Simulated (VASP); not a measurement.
# Te (P3_221) in VASP: a series of runs

Te is run at these levels: PBE+D3(BJ); tasks: single point.

All numbers are computed with VASP 6.6.1; they aren't measurements. Logs are shortened: lines on timing, memory, paths and dates and some standing lists are left out, and cuts for length are marked.

## Step 1: The cell of the first run

It takes space group P3_221 (No. 154, trigonal). The conventional cell has a = 4.318 Å, b = 4.318 Å, c = 5.967 Å, α = 90.00°, β = 90.00°, γ = 120.00°. Te (site symmetry 2) has 6 Te at 2.91 to 3.35 Å within 3.8 Å.

## Step 2: Single point, PBE+D3(BJ)

File INCAR:

```
PREC = Accurate
ENCUT = 520
EDIFF = 1E-6
ISMEAR = 0
SIGMA = 0.1
LREAL = F
LASPH = T
NELM = 80
ALGO = Normal
ISIF = 2
LWAVE = F
LCHARG = F
GGA = PE
IVDW = 12
NBANDS = 16
```

File KPOINTS:

```
regular mesh
0
Gamma
  12 12 8
```

File POSCAR:

```
Te
1.0
    4.3181152236      0.0000000000      0.0000000000
   -2.1590576118      3.7395974801      0.0000000000
    0.0000000000      0.0000000000      5.9667206251
Te
3
Direct
    0.2846813401      0.0000000000      0.1666666667
    0.0000000000      0.2846813401      0.8333333333
    0.7153186599      0.7153186599      0.5000000000
```

Potentials or basis: VASP PAW PBE potentials, release 64 (Te).

Run with:

```console
cat potpaw_PBE.64/Te/POTCAR > POTCAR
mpirun -np 1 vasp_std > vasp.out
```

OUTCAR:

```text
PREC = Accurate
   ENCUT = 520
   EDIFF = 1E-6
   ISMEAR = 0
   LREAL = F
   LASPH = T
   NELM = 80
   ISIF = 2
   GGA = PE
   IVDW = 12
 IVDW          = 12

 ion  position               nearest neighbor table
   1  0.285  0.000  0.167-   3 2.91   2 2.91   3 3.35   3 3.35   2 3.35   2 3.35
   2  0.000  0.285  0.833-   3 2.91   1 2.91   3 3.35   3 3.35   1 3.35   1 3.35
   3  0.715  0.715  0.500-   2 2.91   1 2.91   1 3.35   2 3.35   2 3.35   1 3.35

  LATTYP: Found a hexagonal cell.
 ALAT       =     4.3181152236
 C/A-ratio  =     1.3817881914

  Lattice vectors:

 A1 = (   4.3181152236,   0.0000000000,   0.0000000000)
 A2 = (  -2.1590576118,   3.7395974801,   0.0000000000)
 A3 = (   0.0000000000,   0.0000000000,   5.9667206251)

Analysis of symmetry for initial positions (statically):
=====================================================================
 Subroutine PRICEL returns:
 Original cell was already a primitive cell.

 Routine SETGRP: Setting up the symmetry group for a
 hexagonal supercell.

 Subroutine GETGRP returns: Found  6 space group operations
 (whereof  2 operations were pure point group operations)
 out of a pool of 24 trial point group operations.

The static configuration has the point symmetry C_2 .
 The point group associated with its full space group is D_3 .

Analysis of symmetry for dynamics (positions and initial velocities):
=====================================================================
 Subroutine PRICEL returns:
 Original cell was already a primitive cell.

 Routine SETGRP: Setting up the symmetry group for a
 hexagonal supercell.

 Subroutine GETGRP returns: Found  6 space group operations
 (whereof  2 operations were pure point group operations)
 out of a pool of 24 trial point group operations.

The dynamic configuration has the point symmetry C_2 .
 The point group associated with its full space group is D_3 .

 Subroutine INISYM returns: Found  6 space group operations
 (whereof  2 operations are pure point group operations),
 and found     1 'primitive' translations

----------------------------------------------------------------------------------------

                                     Primitive cell

  volume of cell :      96.3507

  direct lattice vectors                    reciprocal lattice vectors
     4.318115224  0.000000000  0.000000000     0.231582519  0.133704230  0.000000000
    -2.159057612  3.739597480  0.000000000     0.000000000  0.267408459  0.000000000
     0.000000000  0.000000000  5.966720625     0.000000000  0.000000000  0.167596250

  length of vectors
     4.318115224  4.318115224  5.966720625     0.267408459  0.267408459  0.167596250

  position of ions in fractional coordinates (direct lattice)
     0.284681340  0.000000000  0.166666667
     0.000000000  0.284681340  0.833333333
     0.715318660  0.715318660  0.500000000

  ion indices of the primitive-cell ions
   primitive index   ion index
                 1           1
                 2           2
                 3           3

----------------------------------------------------------------------------------------

 KPOINTS: regular mesh

Automatic generation of k-mesh.
 Grid dimensions read from file:
 generate k-points for:   12   12    8

 Generating k-lattice:

  Cartesian coordinates                     Fractional coordinates (reciprocal lattice)
     0.019298543  0.011142019  0.000000000     0.083333333  0.000000000  0.000000000
     0.000000000  0.022284038  0.000000000     0.000000000  0.083333333  0.000000000
     0.000000000  0.000000000  0.020949531     0.000000000  0.000000000  0.125000000

  Length of vectors
     0.022284038  0.022284038  0.020949531

  Shift w.r.t. Gamma in fractional coordinates (k-lattice)
     0.000000000  0.000000000  0.000000000

 Subroutine IBZKPT returns following result:
 ===========================================

 Found    131 irreducible k-points:

 Following reciprocal coordinates:
            Coordinates               Weight
  0.000000  0.000000  0.000000      1.000000
  0.083333  0.000000  0.000000      6.000000
  0.166667 -0.000000  0.000000      6.000000
  0.250000 -0.000000  0.000000      6.000000
  0.333333 -0.000000  0.000000      6.000000
  0.416667 -0.000000  0.000000      6.000000
[... 16 lines left out ...]
  0.166667 -0.000000  0.125000      6.000000
  0.000000  0.166667  0.125000      6.000000
 [... further k-points ...]
   k-points           NKPTS =    131   k-points in BZ     NKDIM =    131   number of bands    NBANDS=     16
   number of dos      NEDOS =    301   number of ions     NIONS =      3
   total plane-waves  NPLWV =  49152
   dimension x,y,z NGX =    32 NGY =   32 NGZ =   48
   dimension x,y,z NGXF=    64 NGYF=   64 NGZF=   96
   ions per type =               3
   NGX,Y,Z   is equivalent  to a cutoff of  12.32, 12.32, 13.37 a.u.
   NGXF,Y,Z  is equivalent  to a cutoff of  24.64, 24.64, 26.75 a.u.
 SYSTEM =  unknown system
   PREC   = accura    normal or accurate (medium, high low for compatibility)
   ISTART =      0    job   : 0-new  1-cont  2-samecut
   ICHARG =      2    charge: 1-file 2-atom 10-const
   ISPIN  =      1    spin polarized calculation?
   LNONCOLLINEAR =      F non collinear calculations
   LSORBIT =      F    spin-orbit coupling
   LASPH  =      T    aspherical Exc in radial PAW
   ENCUT  =  520.0 eV  38.22 Ry    6.18 a.u.   8.03  8.03 11.09*2*pi/ulx,y,z
   NELM   =     80;   NELMIN=  2; NELMDL= -5     # of ELM steps
   EDIFF  = 0.1E-05   stopping-criterion for ELM
   LREAL  =      F    real-space projection
   EDIFFG = 0.1E-04   stopping-criterion for IOM
   NSW    =      0    number of steps for IOM
   IBRION =     -1    ionic relax: 0-MD 1-quasi-New 2-CG
   NFREE  =      0    steps in history (QN), initial steepest desc. (CG)
   ISIF   =      2    stress and relaxation
   ISYM   =      2    0-nonsym 1-usesym 2-fastsym
   POTIM  = 0.5000    time-step for ionic-motion
   TEBEG  =    0.0;   TEEND  =   0.0 temperature during run
   PSTRESS=    0.0 pullay stress
   NELECT =      18.0000    total number of electrons
   NUPDOWN=      -1.0000    fix difference up-down
   EMIN   =  10.00;   EMAX   =-10.00  energy-range for DOS
   EFERMI =   0.00;   METHOD = LEGACY
   ISMEAR =     0;   SIGMA  =   0.10  broadening in eV -4-tet -1-fermi 0-gaus
   EFERMI_NEDOS =   21; number of points for ismear=-14 and -15
   IALGO  =     38    algorithm
   IMIX   =      4    mixing-type and parameters
     AMIX     =   0.40;   BMIX     =  1.00
     AMIX_MAG =   1.60;   BMIX_MAG =  1.00
  volume/ion in A,a.u.               =      32.12       216.74
  Fermi-wavevector in a.u.,A,eV,Ry     =   0.935867  1.768532 11.916619  0.875847
  Thomas-Fermi vector in A             =   2.062818
   LORBIT       =      0    0 simple, 1 ext, 2 COOP (PROOUT), +10 PAW based schemes
   GGA     = PE    functional components
   LHFCALC =     F    Hartree Fock is set to
   AEXX    =    0.0000 exact exchange contribution
   IVDW    =    12    specifies the selected vdW correction
   LEPSILON=     F    determine dielectric tensor
   LRPA    =     F    only Hartree local field effects (RPA)
 non-spin polarized calculation
 Gauss-broadening in eV      SIGMA  =   0.10
  energy-cutoff  :      520.00
  volume of cell :       96.35
 maximum number of plane-waves:      2614
   NGX = 17   NGY = 17   NGZ = 23

 number of electron      17.9999998 magnetization

 Free energy of the ion-electron system (eV)
  ---------------------------------------------------
  ext. energy  EPLUGINS =         0.00000000
  ---------------------------------------------------
  free energy    TOTEN  =        -9.37707429 eV

  energy without entropy =       -9.37680436  energy(sigma->0) =       -9.37693933

 E-fermi :   6.7149     XC(G=0):  -9.3438

 val. band max:        6.6964571093   @ k =   0.3333   0.3333   0.5000
 cond. band min:       6.9270789653   @ k =   0.0000   0.0000   0.5000
 fundamental gap:      0.2306218560
 Fermi energy:         6.7149350295

 k-point     1 :       0.0000    0.0000    0.0000
  band No.  band energies     occupation
      1      -7.2086      2.00000
      2      -3.8368      2.00000
      3      -3.8368      2.00000
      4       3.7416      2.00000
      5       4.0894      2.00000
      6       4.0894      2.00000
[... 8 lines left out ...]
     15      12.7919      0.00000
     16      12.7919      0.00000

 k-point     2 :       0.0833    0.0000    0.0000
  band No.  band energies     occupation
      1      -7.1529      2.00000
      2      -3.8411      2.00000
      3      -3.8184      2.00000
      4       3.2082      2.00000
      5       3.6928      2.00000
      6       3.8661      2.00000
[... 8 lines left out ...]
     15      12.7184      0.00000
     16      12.8933      0.00000

 k-point     3 :       0.1667   -0.0000    0.0000
  band No.  band energies     occupation
      1      -6.9882      2.00000
      2      -3.8753      2.00000
      3      -3.7645      2.00000
      4       2.4010      2.00000
      5       3.1383      2.00000
      6       3.5069      2.00000
[... 8 lines left out ...]
     15      12.7567      0.00000
     16      13.2826      0.00000

 k-point     4 :       0.2500   -0.0000    0.0000
  band No.  band energies     occupation
      1      -6.7244      2.00000
      2      -3.9909      2.00000
      3      -3.6829      2.00000
      4       1.8123      2.00000
      5       2.6219      2.00000
      6       3.1605      2.00000
[... 8 lines left out ...]
     15      13.1159      0.00000
     16      13.9332      0.00000

 k-point     5 :       0.3333   -0.0000    0.0000
  band No.  band energies     occupation
      1      -6.3838      2.00000
      2      -4.2264      2.00000
      3      -3.5924      2.00000
      4       1.5455      2.00000
      5       2.2185      2.00000
      6       2.8876      2.00000
[... 8 lines left out ...]
     15      13.8253      0.00000
     16      14.6389      0.00000

 k-point     6 :       0.4167   -0.0000    0.0000
  band No.  band energies     occupation
      1      -6.0251      2.00000
      2      -4.5399      2.00000
      3      -3.5200      2.00000
      4       1.5513      2.00000
      5       2.0120      2.00000
      6       2.7184      2.00000
[... 8 lines left out ...]
     15      14.8230      0.00000
     16      15.3320      0.00000

 k-point     7 :       0.5000   -0.0000    0.0000
  band No.  band energies     occupation
      1      -5.8328      2.00000
      2      -4.7227      2.00000
      3      -3.4922      2.00000
      4       1.5869      2.00000
      5       2.0401      2.00000
      6       2.6778      2.00000
[... 8 lines left out ...]
     15      15.4679      0.00000
     16      15.9384      0.00000

 k-point     8 :       0.0833    0.0833    0.0000
  band No.  band energies     occupation
      1      -7.0426      2.00000
      2      -3.8528      2.00000
      3      -3.7900      2.00000
      4       2.6777      2.00000
      5       3.0184      2.00000
      6       3.9394      2.00000
[... 8 lines left out ...]
     15      12.8712      0.00000
     16      13.2014      0.00000

 k-point     9 :       0.1667    0.0833    0.0000
  band No.  band energies     occupation
      1      -6.8280      2.00000
      2      -3.9118      2.00000
      3      -3.7401      2.00000
      4       2.0622      2.00000
      5       2.5132      2.00000
      6       3.6630      2.00000
[... 8 lines left out ...]
     15      13.2768      0.00000
     16      13.5261      0.00000
[... 172 lines left out ...]
 k-point    19 :       0.3333    0.3333    0.0000
  band No.  band energies     occupation
      1      -5.5670      2.00000
      2      -4.2660      2.00000
      3      -4.2660      2.00000
      4       2.0928      2.00000
      5       2.0928      2.00000
      6       3.2574      2.00000
[... 8 lines left out ...]
     15      12.3873      0.00000
     16      15.4030      0.00000

 k-point    20 :       0.0000    0.0000    0.1250
  band No.  band energies     occupation
      1      -7.1518      2.00000
      2      -4.5655      2.00000
      3      -3.0810      2.00000
      4       3.7095      2.00000
      5       3.7653      2.00000
      6       4.2184      2.00000
[... 8 lines left out ...]
     15      12.5000      0.00000
     16      12.7782      0.00000

 k-point    21 :       0.0833    0.0000    0.1250
  band No.  band energies     occupation
      1      -7.0962      2.00000
      2      -4.5443      2.00000
      3      -3.0937      2.00000
      4       3.2816      2.00000
      5       3.4166      2.00000
      6       3.9139      2.00000
[... 8 lines left out ...]
     15      12.4604      0.00000
     16      12.8744      0.00000

 k-point    22 :       0.0000    0.0833    0.1250
  band No.  band energies     occupation
      1      -7.0965      2.00000
      2      -4.5388      2.00000
      3      -3.1039      2.00000
      4       3.1204      2.00000
      5       3.7659      2.00000
      6       4.0273      2.00000
[... 8 lines left out ...]
     15      12.3571      0.00000
     16      12.8507      0.00000

 k-point    23 :       0.1667   -0.0000    0.1250
  band No.  band energies     occupation
      1      -6.9315      2.00000
      2      -4.5024      2.00000
      3      -3.1241      2.00000
      4       2.4593      2.00000
      5       2.8379      2.00000
      6       3.5263      2.00000
[... 8 lines left out ...]
     15      12.8815      0.00000
     16      13.3881      0.00000

 k-point    24 :       0.0000    0.1667    0.1250
  band No.  band energies     occupation
      1      -6.9344      2.00000
      2      -4.4573      2.00000
      3      -3.2028      2.00000
      4       2.4696      2.00000
      5       3.4188      2.00000
      6       3.5935      2.00000
[... 8 lines left out ...]
     15      12.4644      0.00000
     16      12.8226      0.00000

 [... further k-points ...]

------------------------ aborting loop because EDIFF is reached ----------------------------------------

 Edisp (eV)   -1.36914

 E8    (eV) :    -0.6289

  FORCE on cell =-STRESS in cart. coord.  units (eV):
  Direction    XX          YY          ZZ          XY          YZ          ZX
  --------------------------------------------------------------------------------------
  -------------------------------------------------------------------------------------
  Total      -0.02395    -0.02395     0.01977     0.00000     0.00000     0.00000
  in kB      -0.39828    -0.39828     0.32878     0.00000     0.00000     0.00000
  external pressure =       -0.16 kB  Pullay stress =        0.00 kB

 VOLUME and BASIS-vectors are now :
 -----------------------------------------------------------------------------
  energy-cutoff  :      520.00
  volume of cell :       96.35
      direct lattice vectors                 reciprocal lattice vectors
     4.318115224  0.000000000  0.000000000     0.231582519  0.133704230  0.000000000
    -2.159057612  3.739597480  0.000000000     0.000000000  0.267408459  0.000000000
     0.000000000  0.000000000  5.966720625     0.000000000  0.000000000  0.167596250

 POSITION                                       TOTAL-FORCE (eV/Angst)
 -----------------------------------------------------------------------------------
      1.22929      0.00000      0.99445         0.012498      0.000000      0.000000
     -0.61464      1.06459      4.97227        -0.006249      0.010824      0.000000
      1.54441      2.67500      2.98336        -0.006249     -0.010824     -0.000000
 -----------------------------------------------------------------------------------
    total drift:                               -0.000000      0.000000      0.000000

  FREE ENERGIE OF THE ION-ELECTRON SYSTEM (eV)
  ---------------------------------------------------
  free  energy   TOTEN  =       -10.7462177426 eV

  energy  without entropy=      -10.7459478163  energy(sigma->0) =      -10.74608278
```

Wall time 3.4 min (1 thread of Oxide Virtual Turin-like, shared host); peak memory 0.28 GiB.

Results:

* Free energy: -10.7462 eV
* Pressure: 0.0 GPa
* Largest force: 0.012 eV/Å
* Dispersion energy per atom: -0.456 eV

Forces on the atoms (eV/Å):
```
Te   0.012  0.000  0.000
Te  -0.006  0.011  0.000
Te  -0.006 -0.011  0.000
```

Caveat: spin-orbit coupling is left out, which moves the levels of the heavy elements; pairwise dispersion overbinds metals, which lowers pressure and volume.

[end of part 1 of 2]
